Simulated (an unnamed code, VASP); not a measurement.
One calculation of MgO, two programs

```
Mg O
1.0
     3.28822    0.00000    0.00000
    -1.64411    2.84768    0.00000
     0.00000    0.00000    5.03437
Mg O
2 2
Direct
  0.33333 0.66667 0.99016
  0.66667 0.33333 0.49016
  0.33333 0.66667 0.38484
  0.66667 0.33333 0.88484
```

Alike in both runs: task single point; functional r2SCAN; dispersion rVV10; k mesh 6 × 6 × 4; no spin polarisation.

```csv
,VASP,unnamed code
version,VASP 6.6.1,unnamed code
potentials or method,"VASP PAW PBE potentials, release 64 (Mg, O)",plane waves
plane-wave cutoff (eV),660,500
occupations,"gaussian, width 0.01 eV",fixed
valence electrons in the cell,16,32
```

```csv
,VASP,unnamed code,unnamed code less VASP
gap on the k mesh at the Fermi level (eV),4.14,4.16,+0.013
pressure (GPa),-1.5,-0.7,+0.74
```

VASP's potentials were made for PBE, not for r2SCAN. VASP's potentials hold 16 valence electrons a cell and the unnamed code's 32, so a difference there can come from the potentials and not from the codes.

How long it took:

- unnamed code: 3.6 s of wall time on 4 threads of an Arm Neoverse N1, started by `dft run input.yaml --threads 4 --pin off --max-ram 3686MiB --backend cpu --events-out ev --progress --plain --runs-dir out`.

Each time is that of a single run on a shared host, so it is rough. A run may also have computed things that aren't shown. The unnamed code was a development build.
